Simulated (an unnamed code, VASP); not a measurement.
**P2C2O: VASP beside the unnamed code**

```
P C O
1.0
     2.87091    0.00000    0.00000
    -1.43545    2.48628    0.00000
     0.00000    0.00000    7.24145
P C O
2 2 1
Direct
  0.33333 0.66667 0.21666
  0.66667 0.33333 0.78334
  0.33333 0.66667 0.70677
  0.66667 0.33333 0.29323
  0.00000 0.00000 0.00000
```

Change from the starting cell: species swapped into the CaCu2S2 type (P-3m1, No. 164).

Alike in both runs: functional PBE; dispersion D3(BJ); k mesh 18 × 18 × 6; occupations gaussian, width 0.1 eV; no spin polarisation.

The unnamed code relaxed the structure, and its values are those at the end. VASP's run is a single point on that final structure, the one shown.

```csv
,VASP,unnamed code
version,VASP 6.6.1,unnamed code
potentials or method,"VASP PAW PBE potentials, release 64 (P, C, O)","scalar-relativistic, plane waves, PAW"
plane-wave cutoff (eV),520,420
valence electrons in the cell,24,24
```

VASP gave:

| Item | Value |
| --- | --- |
| gap on the k mesh at the Fermi level (eV) | none |
| pressure (GPa) | -0.3 |
| rms of the force components (eV/Å) | 0.018 |

Estimate the unnamed code's values.

gap on the k mesh at the Fermi level (eV): none; pressure (GPa): 0.0; rms of the force components (eV/Å): 0.000.

A gap of «none» marks a metal or a gap that the smearing closes.

Time and hardware:

|  | VASP | unnamed code |
| --- | --- | --- |
| wall time | not given | 204 s |
| run on | 1 core | 1 thread |
| processor | Intel Xeon 6975P-C (Granite Rapids) | Arm Neoverse N1 |
| launch command | `mpirun -np 1 vasp_std > vasp.out` | `dft run input.yaml --threads 1 --pin off --max-ram 2560MiB --backend cpu --events-out ev --progress --plain --runs-dir out` |

Each time is that of a single run on a host shared with other jobs, which can slow it. The unnamed code's time covers its whole relaxation, of 9 steps. The unnamed code was a development build.
